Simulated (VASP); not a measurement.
AsSe3, 8 atoms in the cell. The structure is trigonal, space group P-31m (No. 162). Conventional cell: a = 7.182 Å, b = 7.182 Å, c = 5.111 Å, α = 90.00°, β = 90.00°, γ = 120.00°. Within 3.7 Å of As (site symmetry 32) lie 6 Se at 2.77 Å. Within 3.4 Å of Se (site symmetry m) lie 3 Se at 2.39 to 3.32 Å and 2 As at 2.77 Å. The cell was generated, and may not be a known phase.

| Property | Result |
| --- | --- |
| Program | VASP 6.6.1 |
| Task | single point |
| Functional | PBE |
| Potentials or basis | VASP PAW PBE potentials, release 64 (As, Se) |
| Cutoff | 500 eV |
| k mesh | 3 × 3 × 3 |
| Occupations | gaussian, width 0.2 eV |
| Spin | no spin polarisation |
| Dipole correction | no |
| Further INCAR settings | ALGO = Normal; EDIFF = 1e-06; NBANDS = 33 |

Potentials or basis: VASP PAW PBE potentials, release 64 (As, Se).

Command:

```console
$ cat potpaw_PBE.64/As/POTCAR potpaw_PBE.64/Se/POTCAR > POTCAR
$ mpirun -np 1 vasp_std > vasp.out
```

Hardware: 1 thread of Intel(R) Xeon(R) Processor (Emerald Rapids), on a shared host.

Problem. How long does it take, and how much memory?

Solution. Wall time 84 s on 1 thread of Intel(R) Xeon(R) Processor (Emerald Rapids), on a shared host, peak memory 0.34 GiB. Counts: scf iterations 15, k points 7.
